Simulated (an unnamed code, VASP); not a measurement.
# Sn2Te3Se: VASP beside the unnamed code

```
Sn Te Se
1.0
    10.21044    0.00000    0.00000
    -5.10522    8.84250    0.00000
     0.00000    0.00000    3.00764
Sn Te Se
2 3 1
Direct
  0.33333 0.66667 0.50000
  0.66667 0.33333 0.50000
  0.50000 0.00000 0.50000
  0.00000 0.50000 0.50000
  0.50000 0.50000 0.50000
  0.00000 0.00000 0.50000
```

Alike in both runs: functional PBE; k mesh 6 × 6 × 14; occupations gaussian, width 0.1 eV; no spin polarisation.

The unnamed code relaxed the structure, and its values are those at the end. VASP's run is a single point on that final structure, the one shown.

|  | VASP | unnamed code |
| --- | --- | --- |
| version | VASP 6.6.1 | unnamed code |
| potentials or method | VASP PAW PBE potentials, release 64 (Sn_d, Te, Se) | scalar-relativistic, plane waves, PAW |
| plane-wave cutoff (eV) | 520 | 420 |
| valence electrons in the cell | 52 | 92 |

|  | VASP | unnamed code | unnamed code less VASP |
| --- | --- | --- | --- |
| gap on the k mesh at the Fermi level (eV) | none | none | - |
| pressure (GPa) | 0.0 | 0.0 | +0.01 |

A gap of «none» marks a metal or a gap that the smearing closes. VASP's potentials hold 52 valence electrons a cell and the unnamed code's 92, so a difference there can come from the potentials and not from the codes.

Neither program's run includes spin-orbit coupling.

Run times:

- unnamed code: 7.6 min of wall time on 1 thread of an Intel Xeon at 2.7 GHz, started by `dft run input.yaml --threads 1 --pin off --max-ram 2560MiB --backend cpu --events-out ev --progress --plain --runs-dir out`.

Each time is that of a single run on a shared host, so it is rough. The unnamed code's time covers its whole relaxation, of 7 steps. The unnamed code was a development build. These times show the scale of the cost.
